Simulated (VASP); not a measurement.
# ZnS (F-43m) in VASP: single point with LDA

Aim: the single point of ZnS with LDA.

All numbers are computed with VASP 6.6.1; they aren't measurements. Logs are shortened: lines on timing, memory, paths and dates and some standing lists are left out, and cuts for length are marked.

### 1 The cell of the first run

Symmetry: F-43m, No. 216, cubic system. The conventional cell has a = 5.297 Å, b = 5.297 Å, c = 5.297 Å, α = 90.00°, β = 90.00°, γ = 90.00°. Zn (site symmetry -43m) has 4 S at 2.29 Å within 3.0 Å. Within 3.0 Å of S (site symmetry -43m) lie 4 Zn at 2.29 Å.

### 2 Single point, LDA

Contents of INCAR:

```
SYSTEM = ZnS
PREC = Accurate
ENCUT = 500
EDIFF = 1E-6
ISMEAR = 0
SIGMA = 0.02
LREAL = .False.
LASPH = .True.
NELM = 120
ALGO = Normal
ISIF = 2
LWAVE = .False.
LCHARG = .False.
NBANDS = 16
GGA_COMPAT = .False.
```

Contents of KPOINTS:

```
Automatic mesh
0
Gamma
  10 10 10
  0 0 0
```

Contents of POSCAR:

```
ZnS
1.0
    0.0000000000      2.6484239304      2.6484239304
    2.6484239304      0.0000000000      2.6484239304
    2.6484239304      2.6484239304      0.0000000000
Zn S
1 1
Direct
    0.0000000000      0.0000000000      0.0000000000
    0.2500000000      0.2500000000      0.2500000000
```

Potentials or basis: VASP PAW LDA potentials, release 64 (Zn, S).

Run with:

```sh
$ cat potpaw_LDA.64/Zn/POTCAR potpaw_LDA.64/S/POTCAR > POTCAR
$ mpirun -np 1 vasp_std > vasp.out
```

OUTCAR:

```text
SYSTEM = ZnS
   PREC = Accurate
   ENCUT = 500
   EDIFF = 1E-6
   ISMEAR = 0
   LREAL = .False.
   LASPH = .True.
   NELM = 120
   ISIF = 2

 ion  position               nearest neighbor table
   1  0.000  0.000  0.000-   2 2.29   2 2.29   2 2.29   2 2.29
   2  0.250  0.250  0.250-   1 2.29   1 2.29   1 2.29   1 2.29

  LATTYP: Found a face centered cubic cell.
 ALAT       =     5.2968478608

  Lattice vectors:

 A1 = (   0.0000000000,   2.6484239304,   2.6484239304)
 A2 = (   2.6484239304,   0.0000000000,   2.6484239304)
 A3 = (   2.6484239304,   2.6484239304,   0.0000000000)

Analysis of symmetry for initial positions (statically):
=====================================================================
 Subroutine PRICEL returns:
 Original cell was already a primitive cell.

 Routine SETGRP: Setting up the symmetry group for a
 face centered cubic supercell.

 Subroutine GETGRP returns: Found 24 space group operations
 (whereof 24 operations were pure point group operations)
 out of a pool of 48 trial point group operations.

The static configuration has the point symmetry T_d .

Analysis of symmetry for dynamics (positions and initial velocities):
=====================================================================
 Subroutine PRICEL returns:
 Original cell was already a primitive cell.

 Routine SETGRP: Setting up the symmetry group for a
 face centered cubic supercell.

 Subroutine GETGRP returns: Found 24 space group operations
 (whereof 24 operations were pure point group operations)
 out of a pool of 48 trial point group operations.

The dynamic configuration has the point symmetry T_d .

 Subroutine INISYM returns: Found 24 space group operations
 (whereof 24 operations are pure point group operations),
 and found     1 'primitive' translations

----------------------------------------------------------------------------------------

                                     Primitive cell

  volume of cell :      37.1529

  direct lattice vectors                    reciprocal lattice vectors
     0.000000000  2.648423930  2.648423930    -0.188791528  0.188791528  0.188791528
     2.648423930  0.000000000  2.648423930     0.188791528 -0.188791528  0.188791528
     2.648423930  2.648423930  0.000000000     0.188791528  0.188791528 -0.188791528

  length of vectors
     3.745437041  3.745437041  3.745437041     0.326996518  0.326996518  0.326996518

  position of ions in fractional coordinates (direct lattice)
     0.000000000  0.000000000  0.000000000
     0.250000000  0.250000000  0.250000000

  ion indices of the primitive-cell ions
   primitive index   ion index
                 1           1
                 2           2

----------------------------------------------------------------------------------------

 KPOINTS: Automatic mesh

Automatic generation of k-mesh.
 Grid dimensions read from file:
 generate k-points for:   10   10   10

 Generating k-lattice:

  Cartesian coordinates                     Fractional coordinates (reciprocal lattice)
    -0.018879153  0.018879153  0.018879153     0.100000000  0.000000000  0.000000000
     0.018879153 -0.018879153  0.018879153     0.000000000  0.100000000  0.000000000
     0.018879153  0.018879153 -0.018879153     0.000000000  0.000000000  0.100000000

  Length of vectors
     0.032699652  0.032699652  0.032699652

  Shift w.r.t. Gamma in fractional coordinates (k-lattice)
     0.000000000  0.000000000  0.000000000

 Subroutine IBZKPT returns following result:
 ===========================================

 Found     47 irreducible k-points:

 Following reciprocal coordinates:
            Coordinates               Weight
  0.000000  0.000000  0.000000      1.000000
  0.100000  0.000000  0.000000      8.000000
  0.200000  0.000000  0.000000      8.000000
  0.300000  0.000000  0.000000      8.000000
  0.400000  0.000000  0.000000      8.000000
  0.500000  0.000000  0.000000      4.000000
[... 16 lines left out ...]
  0.300000  0.300000  0.000000      6.000000
  0.400000  0.300000  0.000000     24.000000
 [... further k-points ...]
   k-points           NKPTS =     47   k-points in BZ     NKDIM =     47   number of bands    NBANDS=     16
   number of dos      NEDOS =    301   number of ions     NIONS =      2
   total plane-waves  NPLWV =  21952
   dimension x,y,z NGX =    28 NGY =   28 NGZ =   28
   dimension x,y,z NGXF=    56 NGYF=   56 NGZF=   56
   ions per type =               1   1
   NGX,Y,Z   is equivalent  to a cutoff of  12.43, 12.43, 12.43 a.u.
   NGXF,Y,Z  is equivalent  to a cutoff of  24.86, 24.86, 24.86 a.u.
 SYSTEM =  ZnS
   PREC   = accura    normal or accurate (medium, high low for compatibility)
   ISTART =      0    job   : 0-new  1-cont  2-samecut
   ICHARG =      2    charge: 1-file 2-atom 10-const
   ISPIN  =      1    spin polarized calculation?
   LNONCOLLINEAR =      F non collinear calculations
   LSORBIT =      F    spin-orbit coupling
   LASPH  =      T    aspherical Exc in radial PAW
   ENCUT  =  500.0 eV  36.75 Ry    6.06 a.u.   6.83  6.83  6.83*2*pi/ulx,y,z
   NELM   =    120;   NELMIN=  2; NELMDL= -5     # of ELM steps
   EDIFF  = 0.1E-05   stopping-criterion for ELM
   LREAL  =      F    real-space projection
   EDIFFG = 0.1E-04   stopping-criterion for IOM
   NSW    =      0    number of steps for IOM
   IBRION =     -1    ionic relax: 0-MD 1-quasi-New 2-CG
   NFREE  =      0    steps in history (QN), initial steepest desc. (CG)
   ISIF   =      2    stress and relaxation
   ISYM   =      2    0-nonsym 1-usesym 2-fastsym
   POTIM  = 0.5000    time-step for ionic-motion
   TEBEG  =    0.0;   TEEND  =   0.0 temperature during run
   PSTRESS=    0.0 pullay stress
   NELECT =      18.0000    total number of electrons
   NUPDOWN=      -1.0000    fix difference up-down
   EMIN   =  10.00;   EMAX   =-10.00  energy-range for DOS
   EFERMI =   0.00;   METHOD = LEGACY
   ISMEAR =     0;   SIGMA  =   0.02  broadening in eV -4-tet -1-fermi 0-gaus
   EFERMI_NEDOS =   21; number of points for ismear=-14 and -15
   IALGO  =     38    algorithm
   IMIX   =      4    mixing-type and parameters
     AMIX     =   0.40;   BMIX     =  1.00
     AMIX_MAG =   1.60;   BMIX_MAG =  1.00
  volume/ion in A,a.u.               =      18.58       125.36
  Fermi-wavevector in a.u.,A,eV,Ry     =   1.285784  2.429780 22.493718  1.653242
  Thomas-Fermi vector in A             =   2.417898
   LORBIT       =      0    0 simple, 1 ext, 2 COOP (PROOUT), +10 PAW based schemes
   GGA     = CA    functional components
   LHFCALC =     F    Hartree Fock is set to
   AEXX    =    0.0000 exact exchange contribution
   IVDW    =     0    specifies the selected vdW correction
   LEPSILON=     F    determine dielectric tensor
   LRPA    =     F    only Hartree local field effects (RPA)
 non-spin polarized calculation
 Gauss-broadening in eV      SIGMA  =   0.02
  energy-cutoff  :      500.00
  volume of cell :       37.15
 maximum number of plane-waves:       960
   NGX = 13   NGY = 13   NGZ = 13

 number of electron      18.0000014 magnetization

 Free energy of the ion-electron system (eV)
  ---------------------------------------------------
  ext. energy  EPLUGINS =         0.00000000
  ---------------------------------------------------
  free energy    TOTEN  =        -8.20775968 eV

  energy without entropy =       -8.20775968  energy(sigma->0) =       -8.20775968

 E-fermi :   2.6417     XC(G=0): -10.3163

 val. band max:        2.5130661095   @ k =   0.0000   0.0000   0.0000
 cond. band min:       4.6731595706   @ k =   0.0000   0.0000   0.0000
 fundamental gap:      2.1600934611
 Fermi energy:         2.6416884871

 k-point     1 :       0.0000    0.0000    0.0000
  band No.  band energies     occupation
      1     -11.0343      2.00000
      2      -4.2434      2.00000
      3      -4.2434      2.00000
      4      -4.2434      2.00000
      5      -3.6902      2.00000
      6      -3.6902      2.00000
[... 8 lines left out ...]
     15      14.3392      0.00000
     16      14.3726      0.00000

 k-point     2 :       0.1000    0.0000    0.0000
  band No.  band energies     occupation
      1     -10.9489      2.00000
      2      -4.2467      2.00000
      3      -4.2280      2.00000
      4      -4.2280      2.00000
      5      -3.6918      2.00000
      6      -3.6918      2.00000
[... 8 lines left out ...]
     15      13.8378      0.00000
     16      14.9733      0.00000

 k-point     3 :       0.2000    0.0000    0.0000
  band No.  band energies     occupation
      1     -10.7119      2.00000
      2      -4.2368      2.00000
      3      -4.1901      2.00000
      4      -4.1901      2.00000
      5      -3.6922      2.00000
      6      -3.6922      2.00000
[... 8 lines left out ...]
     15      13.3790      0.00000
     16      14.9242      0.00000

 k-point     4 :       0.3000    0.0000    0.0000
  band No.  band energies     occupation
      1     -10.3866      2.00000
      2      -4.1551      2.00000
      3      -4.1500      2.00000
      4      -4.1500      2.00000
      5      -3.6827      2.00000
      6      -3.6827      2.00000
[... 8 lines left out ...]
     15      13.7758      0.00000
     16      14.3409      0.00000
[... 324 lines left out ...]
 k-point    22 :      -0.2000    0.2000    0.0000
  band No.  band energies     occupation
      1     -10.2766      2.00000
      2      -4.1537      2.00000
      3      -4.1214      2.00000
      4      -4.1171      2.00000
      5      -3.7167      2.00000
      6      -3.6468      2.00000
[... 8 lines left out ...]
     15      15.5094      0.00000
     16      17.2162      0.00000

 k-point    23 :       0.3000    0.3000    0.0000
  band No.  band energies     occupation
      1     -10.1689      2.00000
      2      -4.3282      2.00000
      3      -4.0209      2.00000
      4      -4.0209      2.00000
      5      -3.7306      2.00000
      6      -3.6328      2.00000
[... 8 lines left out ...]
     15      15.4418      0.00000
     16      19.4160      0.00000

 k-point    24 :       0.4000    0.3000    0.0000
  band No.  band energies     occupation
      1      -9.9342      2.00000
      2      -4.2958      2.00000
      3      -3.9706      2.00000
      4      -3.9632      2.00000
      5      -3.6687      2.00000
      6      -3.6239      2.00000
[... 8 lines left out ...]
     15      16.0164      0.00000
     16      18.6384      0.00000

 [... further k-points ...]

------------------------ aborting loop because EDIFF is reached ----------------------------------------

  FORCE on cell =-STRESS in cart. coord.  units (eV):
  Direction    XX          YY          ZZ          XY          YZ          ZX
  --------------------------------------------------------------------------------------
  -------------------------------------------------------------------------------------
  Total        0.0512048      0.0512048      0.0512048      0.0000000      0.0000000      0.0000000
  in kB        2.2081499      2.2081499      2.2081499      0.0000000      0.0000000      0.0000000
  external PRESSURE =       2.2081499 kB  Pullay stress =       0.0000000 kB

 VOLUME and BASIS-vectors are now :
 -----------------------------------------------------------------------------
  energy-cutoff  :      500.00
  volume of cell :       37.15
      direct lattice vectors                 reciprocal lattice vectors
     0.000000000  2.648423930  2.648423930    -0.188791528  0.188791528  0.188791528
     2.648423930  0.000000000  2.648423930     0.188791528 -0.188791528  0.188791528
     2.648423930  2.648423930  0.000000000     0.188791528  0.188791528 -0.188791528

 POSITION                                       TOTAL-FORCE (eV/Angst)
 -----------------------------------------------------------------------------------
      0.00000      0.00000      0.00000         0.000000      0.000000      0.000000
      1.32421      1.32421      1.32421        -0.000000     -0.000000     -0.000000
 -----------------------------------------------------------------------------------
    total drift:                                0.000001      0.000001      0.000001

  FREE ENERGIE OF THE ION-ELECTRON SYSTEM (eV)
  ---------------------------------------------------
  free  energy   TOTEN  =        -8.2077596754 eV

  energy  without entropy=       -8.2077596754  energy(sigma->0) =       -8.20775968
```

Run time: 19 s. Hardware: 1 thread of Intel Xeon (Emerald Rapids), shared host; peak memory 0.15 GiB.

Results:

```yaml
Free_energy: -8.2078 eV
Pressure: 0.2 GPa
Band_gap_on_the_k_mesh: 2.16 eV
```

Levels at points of the mesh, in eV from the valence-band top:
```
           k point  band 5  band 6  band 7  band 8  band 9  band 10  band 11  band 12  band 13  band 14
(0.00, 0.00, 0.00)   -6.20   -6.20    0.00    0.00    0.00     2.16     6.21     6.21     6.21    11.83
(0.50, 0.00, 0.00)   -6.17   -5.98   -5.78   -0.97   -0.97     3.23     6.76     6.76     8.85    12.15
(0.50, 0.50, 0.00)   -6.12   -5.96   -4.91   -2.47   -2.47     3.06     3.89    11.16    12.20    12.20
```
